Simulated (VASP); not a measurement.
# V2SiN2 (P1) in VASP: single point with PBE

Aim: the single point of V2SiN2 with PBE.

Program: VASP 6.6.1. These are calculated values, not measurements. Logs are shortened: lines on timing, memory, paths and dates and some standing lists are left out, and cuts for length are marked.

**1. The cell of the first run**

The typed cell holds 10 atoms: a = 4.277 Å, b = 4.313 Å, c = 6.861 Å, α = 84.27°, β = 85.67°, γ = 62.01°.

**2. Single point, PBE, collinear spin, ferromagnetic start**

File INCAR:

```
ALGO = Normal
EDIFF = 1E-7
ENCUT = 520
GGA = PE
ISIF = 2
ISMEAR = 0
ISPIN = 2
LASPH = True
LCHARG = False
LMAXMIX = 4
LORBIT = 11
LREAL = False
LWAVE = False
MAGMOM = 2 2 2 2 0 0 0 0 0 0
NBANDS = 55
NELM = 150
PREC = Accurate
SIGMA = 0.1
```

File KPOINTS:

```
k-points
0
Gamma
  4 4 4
```

File POSCAR:

```
V2SiN2
1.0
    4.2773476528      0.0000000000      0.0000000000
    2.0236371419      3.8082689639      0.0000000000
    0.5179868646      0.5002624528      6.8234344758
V Si N
4 2 4
Direct
    0.7660302168      0.4562379225      0.9854521953
    0.4915954159      0.7550475742      0.4901175950
    0.2063175376      0.4571250925      0.2514555033
    0.3891287618      0.2184868396      0.7507149289
    0.9108077507      0.0820265502      0.3254614080
    0.0366103409      0.8977563675      0.7972066380
    0.6885700238      0.6500287622      0.2286163046
    0.7411038632      0.7117156262      0.7274070488
    0.2515334961      0.5187090966      0.9686051199
    0.5183025931      0.2528661687      0.4749632581
```

Potentials or basis: VASP PAW PBE potentials, release 64 (V_sv, Si, N).

Run with:

```sh
cat potpaw_PBE.64/V_sv/POTCAR potpaw_PBE.64/Si/POTCAR potpaw_PBE.64/N/POTCAR > POTCAR
mpirun -np 1 vasp_std > vasp.out
```

OUTCAR:

```text
EDIFF = 1E-7
   ENCUT = 520
   GGA = PE
   ISIF = 2
   ISMEAR = 0
   ISPIN = 2
   LASPH = True
   LORBIT = 11
   LREAL = False
   NELM = 150
   PREC = Accurate

 ion  position               nearest neighbor table
   1  0.766  0.456  0.985-   7 1.88   8 1.97   9 2.10   9 2.21   6 2.57   5 2.64   3 2.72   4 2.80
                             6 2.83   3 2.90   4 2.92
   2  0.492  0.755  0.490-   7 1.93   8 1.96  10 2.13  10 2.19   5 2.50   6 2.67   4 2.68   3 2.83
                             5 2.87   5 2.89
   3  0.206  0.457  0.251-   9 1.94  10 1.96   7 1.98   5 2.47   5 2.48   1 2.72   5 2.73   2 2.83
                             1 2.90
   4  0.389  0.218  0.751-  10 1.94   9 1.95   8 2.00   6 2.47   6 2.48   6 2.63   2 2.68   1 2.80
                             1 2.92
   5  0.911  0.082  0.325-  10 1.77   7 2.22   3 2.47   3 2.48   2 2.50   1 2.64   3 2.73   2 2.87
                             2 2.89
   6  0.037  0.898  0.797-   9 1.81   8 1.89   4 2.47   4 2.48   1 2.57   4 2.63   2 2.67   1 2.83

   7  0.689  0.650  0.229-   1 1.88   2 1.93   3 1.98   5 2.22
   8  0.741  0.712  0.727-   6 1.89   2 1.96   1 1.97   4 2.00
   9  0.252  0.519  0.969-   6 1.81   3 1.94   4 1.95   1 2.10   1 2.21
  10  0.518  0.253  0.475-   5 1.77   4 1.94   3 1.96   2 2.13   2 2.19

  LATTYP: Found a triclinic cell.
 ALAT       =     4.3125421486
 B/A-ratio  =     2.4281965962
 C/A-ratio  =     4.3263920024
 COS(alpha) =     0.0063421018
 COS(beta)  =     0.6432643180
 COS(gamma) =     0.7582585206

  Lattice vectors:

 A1 = (  -2.0236371419,  -3.8082689639,   0.0000000000)
 A2 = (  -3.5292874192,  -7.1162754750,   6.8234344758)
 A3 = (  -9.3605956658,  -8.6170628334, -13.6468689516)

Analysis of symmetry for initial positions (statically):
=====================================================================
 Subroutine PRICEL returns:
 Original cell was already a primitive cell.

 Routine SETGRP: Setting up the symmetry group for a
 triclinic supercell.

 Subroutine GETGRP returns: Found  1 space group operations
 (whereof  1 operations were pure point group operations)
 out of a pool of  2 trial point group operations.

The static configuration has the point symmetry C_1 .

Analysis of symmetry for dynamics (positions and initial velocities):
=====================================================================
 Subroutine PRICEL returns:
 Original cell was already a primitive cell.

 Routine SETGRP: Setting up the symmetry group for a
 triclinic supercell.

 Subroutine GETGRP returns: Found  1 space group operations
 (whereof  1 operations were pure point group operations)
 out of a pool of  2 trial point group operations.

The dynamic configuration has the point symmetry C_1 .

Analysis of structural, dynamic, and magnetic symmetry:
=====================================================================
 Subroutine PRICEL returns:
 Original cell was already a primitive cell.

 Routine SETGRP: Setting up the symmetry group for a
 triclinic supercell.

 Subroutine GETGRP returns: Found  1 space group operations
 (whereof  1 operations were pure point group operations)
 out of a pool of  2 trial point group operations.

The overall configuration has the point symmetry C_1 .

 Subroutine INISYM returns: Found  1 space group operations
 (whereof  1 operations are pure point group operations),
 and found     1 'primitive' translations

----------------------------------------------------------------------------------------

                                     Primitive cell

  volume of cell :     111.1489

  direct lattice vectors                    reciprocal lattice vectors
     4.277347653  0.000000000  0.000000000     0.233789741 -0.124231142 -0.008639614
     2.023637142  3.808268964  0.000000000     0.000000000  0.262586495 -0.019251619
     0.517986865  0.500262453  6.823434476     0.000000000  0.000000000  0.146553763

  length of vectors
     4.277347653  4.312542149  6.861328658     0.264888019  0.263291269  0.146553763

  position of ions in fractional coordinates (direct lattice)
     0.766030217  0.456237923  0.985452195
     0.491595416  0.755047574  0.490117595
     0.206317538  0.457125093  0.251455503
     0.389128762  0.218486840  0.750714929
     0.910807751  0.082026550  0.325461408
[... 84 lines left out ...]
   ISPIN  =      2    spin polarized calculation?
   LNONCOLLINEAR =      F non collinear calculations
   LSORBIT =      F    spin-orbit coupling
   LASPH  =      T    aspherical Exc in radial PAW
   ENCUT  =  520.0 eV  38.22 Ry    6.18 a.u.   7.95  8.02 12.76*2*pi/ulx,y,z
   NELM   =    150;   NELMIN=  2; NELMDL= -5     # of ELM steps
   EDIFF  = 0.1E-06   stopping-criterion for ELM
   LREAL  =      F    real-space projection
   EDIFFG = 0.1E-05   stopping-criterion for IOM
   NSW    =      0    number of steps for IOM
   IBRION =     -1    ionic relax: 0-MD 1-quasi-New 2-CG
   NFREE  =      0    steps in history (QN), initial steepest desc. (CG)
   ISIF   =      2    stress and relaxation
   ISYM   =      2    0-nonsym 1-usesym 2-fastsym
   POTIM  = 0.5000    time-step for ionic-motion
   TEBEG  =    0.0;   TEEND  =   0.0 temperature during run
   PSTRESS=    0.0 pullay stress
   NELECT =      80.0000    total number of electrons
   NUPDOWN=      -1.0000    fix difference up-down
   EMIN   =  10.00;   EMAX   =-10.00  energy-range for DOS
   EFERMI =   0.00;   METHOD = LEGACY
   ISMEAR =     0;   SIGMA  =   0.10  broadening in eV -4-tet -1-fermi 0-gaus
   EFERMI_NEDOS =   21; number of points for ismear=-14 and -15
   IALGO  =     38    algorithm
   IMIX   =      4    mixing-type and parameters
     AMIX     =   0.40;   BMIX     =  1.00
     AMIX_MAG =   1.60;   BMIX_MAG =  1.00
  volume/ion in A,a.u.               =      11.11        75.01
  Fermi-wavevector in a.u.,A,eV,Ry     =   1.467134  2.772481 29.286295  2.152482
  Thomas-Fermi vector in A             =   2.582788
   LORBIT       =     11    0 simple, 1 ext, 2 COOP (PROOUT), +10 PAW based schemes
   GGA     = PE    functional components
   LHFCALC =     F    Hartree Fock is set to
   AEXX    =    0.0000 exact exchange contribution
   IVDW    =     0    specifies the selected vdW correction
   LEPSILON=     F    determine dielectric tensor
   LRPA    =     F    only Hartree local field effects (RPA)
 spin polarized calculation
 Gauss-broadening in eV      SIGMA  =   0.10
  energy-cutoff  :      520.00
  volume of cell :      111.15
 maximum number of plane-waves:      3020
   NGX = 15   NGY = 17   NGZ = 25

 number of electron      79.9999989 magnetization      -0.0002976

 number of electron      79.9999988 magnetization       0.0000288

 Free energy of the ion-electron system (eV)
  ---------------------------------------------------
  ext. energy  EPLUGINS =         0.00000000
  ---------------------------------------------------
  free energy    TOTEN  =       -84.36797670 eV

  energy without entropy =      -84.34372908  energy(sigma->0) =      -84.35585289

 E-fermi :   9.1203     XC(G=0): -12.0898

 val. band max:        9.1106782154   @ k =   0.2500   0.0000   0.2500
 cond. band min:       9.1210866740   @ k =   0.0000   0.5000   0.0000
 fundamental gap:      0.0104084586
 Fermi energy:         9.1202755813

 spin component 1

 k-point     1 :       0.0000    0.0000    0.0000
  band No.  band energies     occupation
      1     -55.5387      1.00000
      2     -55.4361      1.00000
      3     -55.4217      1.00000
      4     -55.3579      1.00000
      5     -29.5754      1.00000
      6     -29.5213      1.00000
[... 1309 lines left out ...]
     51      12.2022      0.00000
     52      12.3036      0.00000

 [... further k-points ...]

 spin component 2

 k-point     1 :       0.0000    0.0000    0.0000
  band No.  band energies     occupation
      1     -55.5387      1.00000
      2     -55.4361      1.00000
      3     -55.4218      1.00000
      4     -55.3578      1.00000
      5     -29.5754      1.00000
      6     -29.5213      1.00000
[... 1309 lines left out ...]
     51      12.2022      0.00000
     52      12.3036      0.00000

 [... further k-points ...]

 [bands above 52 left out]

------------------------ aborting loop because EDIFF is reached ----------------------------------------

  FORCE on cell =-STRESS in cart. coord.  units (eV):
  Direction    XX          YY          ZZ          XY          YZ          ZX
  --------------------------------------------------------------------------------------
  -------------------------------------------------------------------------------------
  Total        0.9622075      1.4403604      1.4614292     -0.5260186     -0.1241215     -0.2487801
  in kB       13.8699258     20.7623521     21.0660532     -7.5823969     -1.7891726     -3.5860885
  external PRESSURE =      18.5661104 kB  Pullay stress =       0.0000000 kB

 VOLUME and BASIS-vectors are now :
 -----------------------------------------------------------------------------
  energy-cutoff  :      520.00
  volume of cell :      111.15
      direct lattice vectors                 reciprocal lattice vectors
     4.277347653  0.000000000  0.000000000     0.233789741 -0.124231142 -0.008639614
     2.023637142  3.808268964  0.000000000     0.000000000  0.262586495 -0.019251619
     0.517986865  0.500262453  6.823434476     0.000000000  0.000000000  0.146553763

 POSITION                                       TOTAL-FORCE (eV/Angst)
 -----------------------------------------------------------------------------------
      4.71029      2.23046      6.72417        -0.066839      0.046782     -0.175862
      3.88454      3.12061      3.34429        -0.086742     -0.010479      0.006014
      1.93780      1.86665      1.71579         0.187578      0.198816      0.053695
      2.49544      1.20761      5.12245        -0.049748     -0.001237      0.153663
      4.23042      0.47520      2.22076         0.051526      0.028604     -0.202206
      2.38627      3.81771      5.43969         0.124448     -0.098626      0.061675
      4.37910      2.58985      1.55995        -0.255484     -0.112978      0.054771
      4.98700      3.07430      4.96341         0.085167     -0.048958     -0.076754
      2.62730      2.45994      6.60921         0.024705     -0.049816      0.208533
      2.97469      1.20059      3.24088        -0.014611      0.047892     -0.083529
 -----------------------------------------------------------------------------------
    total drift:                                0.000157      0.000757      0.001248

  FREE ENERGIE OF THE ION-ELECTRON SYSTEM (eV)
  ---------------------------------------------------
  free  energy   TOTEN  =       -84.3679766968 eV

  energy  without entropy=      -84.3437290820  energy(sigma->0) =      -84.35585289

 total charge

# of ion       s       p       d       tot
------------------------------------------
    1        2.262   6.270   3.131  11.663
    2        2.254   6.262   3.130  11.646
    3        2.273   6.259   3.174  11.706
    4        2.270   6.266   3.191  11.727
    5        0.773   0.890   0.000   1.663
    6        0.754   0.898   0.000   1.653
    7        1.285   2.409   0.000   3.695
    8        1.266   2.468   0.000   3.734
    9        1.251   2.541   0.000   3.791
   10        1.252   2.549   0.000   3.800
--------------------------------------------------
tot         15.640  36.812  12.626  65.078

 magnetization (x)

# of ion       s       p       d       tot
------------------------------------------
    1       -0.000  -0.000  -0.000  -0.000
    2        0.000   0.000  -0.000  -0.000
    3        0.000   0.000   0.000   0.000
    4        0.000   0.000   0.000   0.000
    5        0.000   0.000   0.000   0.000
    6       -0.000  -0.000   0.000  -0.000
    7        0.000   0.000   0.000   0.000
    8        0.000  -0.000   0.000  -0.000
    9        0.000  -0.000   0.000  -0.000
   10       -0.000  -0.000   0.000  -0.000
--------------------------------------------------
tot          0.000   0.000   0.000   0.000
```

It took 13 min on 1 thread of Intel Xeon 8481C, shared host; peak memory 0.47 GiB.

What came out:

```yaml
Free_energy: -84.3680 eV
Pressure: 1.9 GPa
Largest_force: 0.285 eV/Å
Band_gap_on_the_k_mesh: zero (filled and empty bands overlap)
Net_moment: 0.00 μB per cell
Valence_electrons_inside_the_program's_atomic_spheres: V 11.66, 11.65, 11.71, 11.73; Si 1.66, 1.65; N 3.69, 3.73, 3.79, 3.80
```

Forces in eV/Å, atoms in the order of the input:
```
V   -0.067  0.047 -0.176
V   -0.087 -0.010  0.006
V    0.188  0.199  0.054
V   -0.050 -0.001  0.154
Si   0.052  0.029 -0.202
Si   0.124 -0.099  0.062
N   -0.255 -0.113  0.055
N    0.085 -0.049 -0.077
N    0.025 -0.050  0.209
N   -0.015  0.048 -0.084
```

Caveat: the k points lie up to 0.42 Å⁻¹ apart; the moments typed at the start vanished in this run. With open d or f shells a metallic result of PBE can be an artefact of self-interaction; +U or a hybrid may open a gap.
